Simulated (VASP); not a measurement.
# HgSe (P1) in VASP: a series of runs

The runs below take HgSe through single point, with r2SCAN.

All numbers are computed with VASP 6.6.1; they aren't measurements. Logs are shortened: lines on timing, memory, paths and dates and some standing lists are left out, and cuts for length are marked.

**1. The cell of the first run**

The typed cell holds 16 atoms: a = 8.747 Å, b = 8.747 Å, c = 8.747 Å, α = 60.00°, β = 60.00°, γ = 60.00°.

**2. Single point, r2SCAN**

POSCAR

```
HgSe
1.0
    0.0000000000      6.1853493144      6.1853493144
    6.1853493144      0.0000000000      6.1853493144
    6.1853493144      6.1853493144      0.0000000000
Hg Se
8 8
Direct
   -0.0004568861      0.0002746813     -0.0002635259
    0.0003359552     -0.0005116930      0.4995032363
    0.0002963454      0.5002441807     -0.0007375493
   -0.0000831804      0.4998277935      0.5007153748
    0.5005119909      0.0002990130     -0.0001861657
    0.4997416222      0.0000539177      0.5003265527
    0.5005365651      0.5002271242     -0.0003950464
    0.4986268913      0.5001548567      0.5006710765
    0.1239977665      0.1253157195      0.1263394289
    0.1256405193      0.1240527351      0.6247717475
    0.1248496181      0.6252241067      0.1250733727
    0.1242010695      0.6244698244      0.6248331022
    0.6242452615      0.1254604971      0.1245932866
    0.6264675288      0.1235085459      0.6250498239
    0.6258704728      0.6251177263      0.1246468810
    0.6251355103      0.6268306450      0.6246231706
```

INCAR.step1

```
PREC = Accurate
ENCUT = 440
ISMEAR = -1
SIGMA = 0.02
LREAL = F
LASPH = T
NELM = 120
NBANDS = 86
GGA = PE
ALGO = Normal
EDIFF = 1E-5
LWAVE = T
LCHARG = F
GGA_COMPAT = F
```

INCAR.step2

```
PREC = Accurate
ENCUT = 440
EDIFF = 1E-6
ISMEAR = -1
SIGMA = 0.02
LREAL = F
LASPH = T
NELM = 120
ALGO = Normal
ISIF = 2
LWAVE = F
LCHARG = F
METAGGA = R2SCAN
LMIXTAU = T
NBANDS = 86
ISTART = 1
GGA_COMPAT = F
```

KPOINTS

```
regular mesh
0
Gamma
  2 2 2
```

Potentials or basis: VASP PAW PBE potentials, release 64 (Hg, Se).

Launch:

```
$ cat potpaw_PBE.64/Hg/POTCAR potpaw_PBE.64/Se/POTCAR > POTCAR
$ cp INCAR.step1 INCAR
$ mpirun -np 1 vasp_std > vasp.out
$ cp INCAR.step2 INCAR
$ mpirun -np 1 vasp_std > vasp.out
```

OUTCAR:

```text
PREC = Accurate
   ENCUT = 440
   EDIFF = 1E-6
   ISMEAR = -1
   LREAL = F
   LASPH = T
   NELM = 120
   ISIF = 2
   METAGGA = R2SCAN
   ISTART = 1

 ion  position               nearest neighbor table
   1  1.000  0.000  1.000-  10 2.68  11 2.68  13 2.68   9 2.69
   2  0.000  0.999  0.500-   9 2.67  14 2.67  12 2.68  10 2.68
   3  0.000  0.500  0.999-  15 2.67  12 2.67   9 2.68  11 2.68
   4  1.000  0.500  0.501-  12 2.66  16 2.68  11 2.68  10 2.68
   5  0.501  0.000  1.000-  13 2.67  14 2.68  15 2.68   9 2.69
   6  0.500  0.000  0.500-  16 2.67  10 2.67  14 2.68  13 2.68
[... 8 lines left out ...]
  15  0.626  0.625  0.125-   3 2.67   5 2.68   7 2.68   8 2.69
  16  0.625  0.627  0.625-   6 2.67   4 2.68   7 2.68   8 2.69

  LATTYP: Found a face centered cubic cell.
 ALAT       =    12.3706986288

  Lattice vectors:

 A1 = (   0.0000000000,   6.1853493144,   6.1853493144)
 A2 = (   6.1853493144,   0.0000000000,   6.1853493144)
 A3 = (   6.1853493144,   6.1853493144,   0.0000000000)

Analysis of symmetry for initial positions (statically):
=====================================================================
 Subroutine PRICEL returns:
 Original cell was already a primitive cell.

 Routine SETGRP: Setting up the symmetry group for a
 face centered cubic supercell.

 Subroutine GETGRP returns: Found  1 space group operations
 (whereof  1 operations were pure point group operations)
 out of a pool of 48 trial point group operations.

The static configuration has the point symmetry C_1 .

Analysis of symmetry for dynamics (positions and initial velocities):
=====================================================================
 Subroutine PRICEL returns:
 Original cell was already a primitive cell.

 Routine SETGRP: Setting up the symmetry group for a
 face centered cubic supercell.

 Subroutine GETGRP returns: Found  1 space group operations
 (whereof  1 operations were pure point group operations)
 out of a pool of 48 trial point group operations.

The dynamic configuration has the point symmetry C_1 .

 Subroutine INISYM returns: Found  1 space group operations
 (whereof  1 operations are pure point group operations),
 and found     1 'primitive' translations

----------------------------------------------------------------------------------------
[... 99 lines left out ...]
   LNONCOLLINEAR =      F non collinear calculations
   LSORBIT =      F    spin-orbit coupling
   LASPH  =      T    aspherical Exc in radial PAW
   ENCUT  =  440.0 eV  32.34 Ry    5.69 a.u.  14.96 14.96 14.96*2*pi/ulx,y,z
   NELM   =    120;   NELMIN=  2; NELMDL=  0     # of ELM steps
   EDIFF  = 0.1E-05   stopping-criterion for ELM
   LREAL  =      F    real-space projection
[... 7 lines left out ...]
   TEBEG  =    0.0;   TEEND  =   0.0 temperature during run
   PSTRESS=    0.0 pullay stress
   NELECT =     144.0000    total number of electrons
   NUPDOWN=      -1.0000    fix difference up-down
   EMIN   =  10.00;   EMAX   =-10.00  energy-range for DOS
   EFERMI =   0.00;   METHOD = LEGACY
   ISMEAR =    -1;   SIGMA  =   0.02  broadening in eV -4-tet -1-fermi 0-gaus
   EFERMI_NEDOS =   21; number of points for ismear=-14 and -15
   IALGO  =     38    algorithm
   IMIX   =      4    mixing-type and parameters
     AMIX     =   0.40;   BMIX     =  1.00
     AMIX_MAG =   1.60;   BMIX_MAG =  1.00
  volume/ion in A,a.u.               =      29.58       199.62
  Fermi-wavevector in a.u.,A,eV,Ry     =   1.101086  2.080752 16.495587  1.212391
  Thomas-Fermi vector in A             =   2.237508
   LORBIT       =      0    0 simple, 1 ext, 2 COOP (PROOUT), +10 PAW based schemes
   METAGGA = R2SCAN    functional components
   LHFCALC =     F    Hartree Fock is set to
   AEXX    =    0.0000 exact exchange contribution
   IVDW    =     0    specifies the selected vdW correction
   LEPSILON=     F    determine dielectric tensor
   LRPA    =     F    only Hartree local field effects (RPA)
 non-spin polarized calculation
  energy-cutoff  :      440.00
  volume of cell :      473.28
 maximum number of plane-waves:      9922
 NGX is ok and might be reduce to    60
   NGX = 29   NGY = 29   NGZ = 29

 number of electron     144.0000001 magnetization

 Free energy of the ion-electron system (eV)
  ---------------------------------------------------
  ext. energy  EPLUGINS =         0.00000000
  ---------------------------------------------------
  free energy    TOTEN  =      -512.71721388 eV

  energy without entropy =     -512.70766621  energy(sigma->0) =     -512.71244004

 E-fermi :   1.0159     XC(G=0):  -9.3951

 val. band max:        1.0022232043   @ k =   0.0000   0.0000   0.0000
 cond. band min:       2.2924681436   @ k =   0.0000   0.0000   0.5000
 fundamental gap:      1.2902449393
 Fermi energy:         1.0159484028

 k-point     1 :       0.0000    0.0000    0.0000
  band No.  band energies     occupation
      1     -12.5846      2.00000
      2     -12.1669      2.00000
      3     -12.1413      2.00000
      4     -12.1403      2.00000
      5     -12.1347      2.00000
      6     -12.0096      2.00000
[... 685 lines left out ...]
     83       6.4393      0.00000
     84       6.4485      0.00000
 [bands above 84 left out]

------------------------ aborting loop because EDIFF is reached ----------------------------------------

  FORCE on cell =-STRESS in cart. coord.  units (eV):
  Direction    XX          YY          ZZ          XY          YZ          ZX
  --------------------------------------------------------------------------------------
  -------------------------------------------------------------------------------------
  Total        1.5433045      1.5443521      1.5432811     -0.0071075      0.0091673     -0.0311166
  in kB        5.2244372      5.2279836      5.2243581     -0.0240605      0.0310334     -0.1053367
  external PRESSURE =       5.2255930 kB  Pullay stress =       0.0000000 kB

 VOLUME and BASIS-vectors are now :
 -----------------------------------------------------------------------------
  energy-cutoff  :      440.00
  volume of cell :      473.28
      direct lattice vectors                 reciprocal lattice vectors
     0.000000000  6.185349314  6.185349314    -0.080836178  0.080836178  0.080836178
     6.185349314  0.000000000  6.185349314     0.080836178 -0.080836178  0.080836178
     6.185349314  6.185349314  0.000000000     0.080836178  0.080836178 -0.080836178

 POSITION                                       TOTAL-FORCE (eV/Angst)
 -----------------------------------------------------------------------------------
      6.18542     12.36624      6.18422         0.011801      0.015297      0.005215
      9.27179      3.09168      6.18426         0.012666      0.023909      0.005661
      9.27497      6.18262      3.09602         0.016713      0.028413      0.001360
      6.18871      9.28193      9.27644        -0.054800     -0.030863     -0.030689
      6.18605      9.28004      3.09769        -0.000633     -0.029090     -0.040686
      3.09503      6.18577      3.09141         0.006656     -0.018592      0.037511
[... 8 lines left out ...]
      4.63756      4.64221      7.73780         0.030338     -0.004283     -0.042113
      7.74068      7.73019      7.74385        -0.076721     -0.004614     -0.085671
 -----------------------------------------------------------------------------------
    total drift:                               -0.000013     -0.000049      0.000020

  FREE ENERGIE OF THE ION-ELECTRON SYSTEM (eV)
  ---------------------------------------------------
  free  energy   TOTEN  =      -512.7172138790 eV

  energy  without entropy=     -512.7076662095  energy(sigma->0) =     -512.71244004
```

OUTCAR.step1:

```text
PREC = Accurate
   ENCUT = 440
   ISMEAR = -1
   LREAL = F
   LASPH = T
[... 945 lines left out ...]
      6.18605      9.28004      3.09769        -0.000370     -0.031152     -0.043292
      3.09503      6.18577      3.09141         0.006661     -0.020086      0.040292
[... 8 lines left out ...]
      4.63756      4.64221      7.73780         0.030410     -0.004078     -0.041569
      7.74068      7.73019      7.74385        -0.077205     -0.005055     -0.085638
 -----------------------------------------------------------------------------------
    total drift:                                0.000015      0.000053     -0.000013

  FREE ENERGIE OF THE ION-ELECTRON SYSTEM (eV)
  ---------------------------------------------------
  free  energy   TOTEN  =       -32.1033701953 eV

  energy  without entropy=      -32.0938225524  energy(sigma->0) =      -32.09859637
```

It took 9.9 min on 1 thread of Intel Xeon 6975P-C (Granite Rapids), shared host; peak memory 0.63 GiB.

What came out:

| Quantity | Value |
| --- | --- |
| Free energy | -512.7172 eV |
| Pressure | 0.5 GPa |
| Largest force | 0.115 eV/Å |
| Band gap on the k mesh | zero (filled and empty bands touch) |

Forces in eV/Å, atoms in the order of the input:
```
Hg   0.012  0.015  0.005
Hg   0.013  0.024  0.006
Hg   0.017  0.028  0.001
Hg  -0.055 -0.031 -0.031
Hg  -0.001 -0.029 -0.041
Hg   0.007 -0.019  0.038
Hg   0.020 -0.009 -0.001
Hg  -0.019  0.040  0.027
Se  -0.086 -0.023  0.037
Se   0.040 -0.024  0.001
Se  -0.011  0.011  0.002
Se   0.018  0.050  0.045
Se   0.025  0.036  0.025
Se   0.068 -0.061  0.014
Se   0.030 -0.004 -0.042
Se  -0.077 -0.005 -0.086
```

Caveat: the k points lie up to 0.44 Å⁻¹ apart; the atoms stand as in a frame of molecular dynamics; semilocal functionals underestimate gaps, so a narrow gap can read as zero; the PAW data sets were made with another functional, which shifts forces and pressure a little; spin-orbit coupling is left out, which moves the levels of the heavy elements.

**3. Single point, r2SCAN**

POSCAR

```
HgSe
1.0
    0.0000000000      6.1853493144      6.1853493144
    6.1853493144      0.0000000000      6.1853493144
    6.1853493144      6.1853493144      0.0000000000
Hg Se
8 8
Direct
   -0.0008414238      0.0004335244     -0.0005365097
    0.0005981877     -0.0010086738      0.4989301078
    0.0006711828      0.5005040690     -0.0014093788
   -0.0001235985      0.4997587594      0.5013968237
    0.5007344521      0.0008126461     -0.0003357126
    0.4994114064      0.0001951385      0.5005007547
    0.5010843919      0.5004816774     -0.0007976914
    0.4972298804      0.5003682642      0.5014074941
    0.1231180264      0.1257603994      0.1273759912
    0.1263471083      0.1228973436      0.6246494424
    0.1247179360      0.6256273984      0.1250723218
    0.1233914952      0.6241921521      0.6247580053
    0.6238023600      0.1259346013      0.1241057636
    0.6279309062      0.1222980242      0.6250741556
    0.6267137558      0.6254514181      0.1241802946
    0.6253036495      0.6285367733      0.6241822901
```

INCAR.step1

```
SYSTEM = HgSe
  ALGO = Normal
  EDIFF = 1E-5
  ENCUT = 440
  GGA = PE
  GGA_COMPAT = .FALSE.
  ISMEAR = -1
  LASPH = .TRUE.
  LCHARG = .FALSE.
  LREAL = .FALSE.
  LWAVE = .TRUE.
  NBANDS = 86
  NELM = 120
  PREC = Accurate
  SIGMA = 0.02
```

INCAR.step2

```
SYSTEM = HgSe
  ALGO = Normal
  EDIFF = 1E-6
  ENCUT = 440
  GGA_COMPAT = .FALSE.
  ISIF = 2
  ISMEAR = -1
  ISTART = 1
  LASPH = .TRUE.
  LCHARG = .FALSE.
  LMIXTAU = .TRUE.
  LREAL = .FALSE.
  LWAVE = .FALSE.
  METAGGA = R2SCAN
  NBANDS = 86
  NELM = 120
  PREC = Accurate
  SIGMA = 0.02
```

KPOINTS

```
k-points
0
G
  2 2 2
  0 0 0
```

Potentials or basis: VASP PAW PBE potentials, release 64 (Hg, Se).

Launch:

```
$ cat potpaw_PBE.64/Hg/POTCAR potpaw_PBE.64/Se/POTCAR > POTCAR
$ cp INCAR.step1 INCAR
$ mpirun -np 1 vasp_std > vasp.out
$ cp INCAR.step2 INCAR
$ mpirun -np 1 vasp_std > vasp.out
```

OUTCAR:

```text
SYSTEM = HgSe
   EDIFF = 1E-6
   ENCUT = 440
   ISIF = 2
   ISMEAR = -1
   ISTART = 1
   LASPH = .TRUE.
   LREAL = .FALSE.
   METAGGA = R2SCAN
   NELM = 120
   PREC = Accurate

 ion  position               nearest neighbor table
   1  0.999  0.000  0.999-  11 2.68  10 2.68  13 2.68   9 2.69
   2  0.001  0.999  0.499-   9 2.65  14 2.66  12 2.68  10 2.68
   3  0.001  0.501  0.999-  12 2.67  15 2.67   9 2.68  11 2.68
   4  1.000  0.500  0.501-  12 2.65  16 2.68  11 2.69  10 2.69
   5  0.501  0.001  1.000-  13 2.66  14 2.68  15 2.68   9 2.70
   6  0.499  0.000  0.501-  16 2.65  10 2.66  14 2.68  13 2.69
[... 8 lines left out ...]
  15  0.627  0.625  0.124-   3 2.67   5 2.68   7 2.68   8 2.69
  16  0.625  0.629  0.624-   6 2.65   4 2.68   7 2.68   8 2.71

  LATTYP: Found a face centered cubic cell.
 ALAT       =    12.3706986288

  Lattice vectors:

 A1 = (   0.0000000000,   6.1853493144,   6.1853493144)
 A2 = (   6.1853493144,   0.0000000000,   6.1853493144)
 A3 = (   6.1853493144,   6.1853493144,   0.0000000000)

Analysis of symmetry for initial positions (statically):
=====================================================================
 Subroutine PRICEL returns:
 Original cell was already a primitive cell.

 Routine SETGRP: Setting up the symmetry group for a
 face centered cubic supercell.

 Subroutine GETGRP returns: Found  1 space group operations
 (whereof  1 operations were pure point group operations)
 out of a pool of 48 trial point group operations.

The static configuration has the point symmetry C_1 .

Analysis of symmetry for dynamics (positions and initial velocities):
=====================================================================
 Subroutine PRICEL returns:
 Original cell was already a primitive cell.

 Routine SETGRP: Setting up the symmetry group for a
 face centered cubic supercell.

[... 138 lines left out ...]
  Thomas-Fermi vector in A             =   2.237508
   LORBIT       =      0    0 simple, 1 ext, 2 COOP (PROOUT), +10 PAW based schemes
   METAGGA = R2SCAN    functional components
   LHFCALC =     F    Hartree Fock is set to
   AEXX    =    0.0000 exact exchange contribution
   IVDW    =     0    specifies the selected vdW correction
   LEPSILON=     F    determine dielectric tensor
   LRPA    =     F    only Hartree local field effects (RPA)
 non-spin polarized calculation
  energy-cutoff  :      440.00
  volume of cell :      473.28
 maximum number of plane-waves:      9922
 NGX is ok and might be reduce to    60
   NGX = 29   NGY = 29   NGZ = 29

 number of electron     144.0000001 magnetization

 Free energy of the ion-electron system (eV)
  ---------------------------------------------------
  ext. energy  EPLUGINS =         0.00000000
  ---------------------------------------------------
  free energy    TOTEN  =      -512.70770428 eV

  energy without entropy =     -512.69815696  energy(sigma->0) =     -512.70293062

 E-fermi :   1.0159     XC(G=0):  -9.3951

 val. band max:        1.0024605802   @ k =   0.0000   0.0000   0.0000
 cond. band min:       2.2846575191   @ k =   0.0000   0.0000   0.5000
 fundamental gap:      1.2821969390
 Fermi energy:         1.0159457185

 k-point     1 :       0.0000    0.0000    0.0000
  band No.  band energies     occupation
      1     -12.5869      2.00000
      2     -12.1910      2.00000
      3     -12.1390      2.00000
      4     -12.1338      2.00000
      5     -12.1256      2.00000
      6     -12.0191      2.00000
[... 685 lines left out ...]
     83       6.4346      0.00000
     84       6.4517      0.00000
 [bands above 84 left out]

------------------------ aborting loop because EDIFF is reached ----------------------------------------

  FORCE on cell =-STRESS in cart. coord.  units (eV):
  Direction    XX          YY          ZZ          XY          YZ          ZX
  --------------------------------------------------------------------------------------
  -------------------------------------------------------------------------------------
  Total        1.5672029      1.5715091      1.5672286     -0.0418489      0.0201494     -0.0703908
  in kB        5.3053389      5.3199163      5.3054258     -0.1416681      0.0682102     -0.2382889
  external PRESSURE =       5.3102270 kB  Pullay stress =       0.0000000 kB

 VOLUME and BASIS-vectors are now :
 -----------------------------------------------------------------------------
  energy-cutoff  :      440.00
  volume of cell :      473.28
      direct lattice vectors                 reciprocal lattice vectors
     0.000000000  6.185349314  6.185349314    -0.080836178  0.080836178  0.080836178
     6.185349314  0.000000000  6.185349314     0.080836178 -0.080836178  0.080836178
     6.185349314  6.185349314  0.000000000     0.080836178  0.080836178 -0.080836178

 POSITION                                       TOTAL-FORCE (eV/Angst)
 -----------------------------------------------------------------------------------
      6.18471     12.36218      6.18283         0.024027      0.028711      0.014084
      9.26517      3.08976      6.18281         0.027212      0.045811      0.016139
      9.27242      6.18078      3.09994         0.037141      0.052880      0.000317
      6.19250      9.28590      9.27577        -0.111346     -0.056834     -0.064649
      6.18830      9.28049      3.10224        -0.005554     -0.050522     -0.073572
      3.09698      6.18481      3.09024         0.016535     -0.029621      0.078772
[... 8 lines left out ...]
      4.63673      4.64454      7.74508         0.060028     -0.005479     -0.085582
      7.74850      7.72851      7.75544        -0.143830     -0.002334     -0.161106
 -----------------------------------------------------------------------------------
    total drift:                               -0.000014     -0.000125      0.000165

  FREE ENERGIE OF THE ION-ELECTRON SYSTEM (eV)
  ---------------------------------------------------
  free  energy   TOTEN  =      -512.7077042831 eV

  energy  without entropy=     -512.6981569602  energy(sigma->0) =     -512.70293062
```

OUTCAR.step1:

```text
SYSTEM = HgSe
   EDIFF = 1E-5
   ENCUT = 440
   GGA = PE
   ISMEAR = -1
   LASPH = .TRUE.
   LREAL = .FALSE.
   NELM = 120
[... 944 lines left out ...]
      3.09698      6.18481      3.09024         0.016631     -0.031924      0.084606
[... 8 lines left out ...]
      4.63673      4.64454      7.74508         0.060276     -0.004941     -0.084576
      7.74850      7.72851      7.75544        -0.144621     -0.003257     -0.161156
 -----------------------------------------------------------------------------------
    total drift:                                0.000018      0.000023     -0.000020

  FREE ENERGIE OF THE ION-ELECTRON SYSTEM (eV)
  ---------------------------------------------------
  free  energy   TOTEN  =       -32.0937594419 eV

  energy  without entropy=      -32.0842123551  energy(sigma->0) =      -32.08898590
```

Wall time 8.8 min (1 thread of Intel Xeon 6975P-C (Granite Rapids), shared host); peak memory 0.64 GiB.

What came out:

```
Free energy            : -512.7077 eV
Pressure               : 0.5 GPa
Largest force          : 0.216 eV/Å
Band gap on the k mesh : zero (filled and empty bands touch)
```

Forces on the atoms (eV/Å):
```
Hg   0.024  0.029  0.014
Hg   0.027  0.046  0.016
Hg   0.037  0.053  0.000
Hg  -0.111 -0.057 -0.065
Hg  -0.006 -0.051 -0.074
Hg   0.017 -0.030  0.079
Hg   0.039 -0.017  0.002
Hg  -0.044  0.072  0.056
Se  -0.162 -0.045  0.067
Se   0.084 -0.058  0.012
Se  -0.026  0.030 -0.003
Se   0.026  0.097  0.083
Se   0.053  0.064  0.043
Se   0.125 -0.124  0.015
Se   0.060 -0.005 -0.086
Se  -0.144 -0.002 -0.161
```

Caveat: the k points lie up to 0.44 Å⁻¹ apart; the atoms stand as in a frame of molecular dynamics; semilocal functionals underestimate gaps, so a narrow gap can read as zero; the PAW data sets were made with another functional, which shifts forces and pressure a little; spin-orbit coupling is left out, which moves the levels of the heavy elements.
